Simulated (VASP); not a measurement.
Here is a VASP 6.6.1 calculation.

The input INCAR:

```
SYSTEM = Cu
PREC = Accurate
ENCUT = 600
EDIFF = 1E-6
ISMEAR = -1
SIGMA = 0.05
LREAL = .False.
LASPH = .True.
NELM = 120
ALGO = Normal
ISIF = 2
LWAVE = .False.
LCHARG = .False.
GGA = PE
NBANDS = 30
GGA_COMPAT = .False.
```

The input KPOINTS:

```
Automatic mesh
0
Gamma
  6 6 6
  0 0 0
```

Contents of POSCAR:

```
Cu
1.0
    3.5587270000      0.0040790000      0.0460920000
    0.0040790000      3.5434200000      0.0201210000
    0.0460920000      0.0201210000      3.5500420000
Cu
4
Direct
    0.9897020000      0.9950580000      0.0129630000
    0.0006630000      0.4873230000      0.4906700000
    0.5158560000      0.0142390000      0.5082260000
    0.5153190000      0.4960430000      0.9835800000
```

Potentials or basis: VASP PAW PBE potentials, release 64 (Cu).

Run with:

```sh
$ cat potpaw_PBE.64/Cu/POTCAR > POTCAR
$ mpirun -np 1 vasp_std > vasp.out
```

Q: What does it give for the largest force?

A: 1.008 eV/Å.

Q: Estimate the band gap on the k mesh.

A: Zero (bands 22 and 23 overlap by 2.46 eV).

Q: What does it give for the pressure?

A: 13.4 GPa.

Stress tensor (GPa, compression positive):
```
13.07  0.22 -2.42
 0.22 13.64 -0.27
-2.42 -0.27 13.42
```

Caveat: the cell stands under pressure; forces of over 1 eV/Å act on the atoms, so gaps and moduli don't describe the material at rest.

Time and hardware: the PBE single point behind this (4 atoms in its input) needed 1.7 min of wall time on one MPI rank of Intel Xeon 8481C. The host was shared with other jobs.
